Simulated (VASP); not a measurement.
NbIn2S3: single point with PBE

Crystal: NbIn2S3.

```
CELL_PARAMETERS angstrom
6.55729 0.00000 0.00000
-3.27864 5.67878 0.00000
0.00000 0.00000 3.58308
ATOMIC_POSITIONS crystal
Nb 0.00000 0.00000 0.00000
In 0.66667 0.33333 0.00000
In 0.33333 0.66667 0.00000
S 0.00000 0.50000 0.50000
S 0.50000 0.00000 0.50000
S 0.50000 0.50000 0.50000
```

The cell was generated, and may not be a known phase.

```
Program             : VASP 6.6.1
Task                : single point
Functional          : PBE
Potentials or basis : VASP PAW PBE potentials, release 64 (Nb_sv, In_d, S)
Cutoff              : 500 eV
k mesh              : 3 × 3 × 6
Occupations         : gaussian, width 0.1 eV
Spin                : no spin polarisation
```

* Pressure: 2.7 GPa
* Band gap on the k mesh: zero (an odd number of electrons rules out a gap without spin polarisation)

Stress tensor (GPa, compression positive):
```
 5.14  0.00  0.00
 0.00  5.14  0.00
 0.00  0.00 -2.16
```

Levels at points of the mesh, in eV from the Fermi level:
```csv
k point,band 24,band 25,band 26,band 27,band 28,band 29,band 30,band 31,band 32,band 33
"(0.00, 0.00, 0.00)",-1.49,-1.49,-1.41,-1.41,-1.20,-0.40,-0.40,0.26,0.68,0.68
"(0.00, 0.00, 0.50)",-3.61,-0.83,-0.83,-0.75,0.28,0.28,0.49,0.49,0.61,0.89
```

It took 59 s on 1 thread of Intel Xeon 8481C (shared host), peak memory 0.26 GiB.

Caveat: the k points lie up to 0.37 Å⁻¹ apart, too coarse for converged energies and pressures of a metal; spin-orbit coupling is left out, which moves the levels of the heavy elements; an odd number of electrons without spin polarisation forces a metal; a magnetic or distorted state may lie lower.
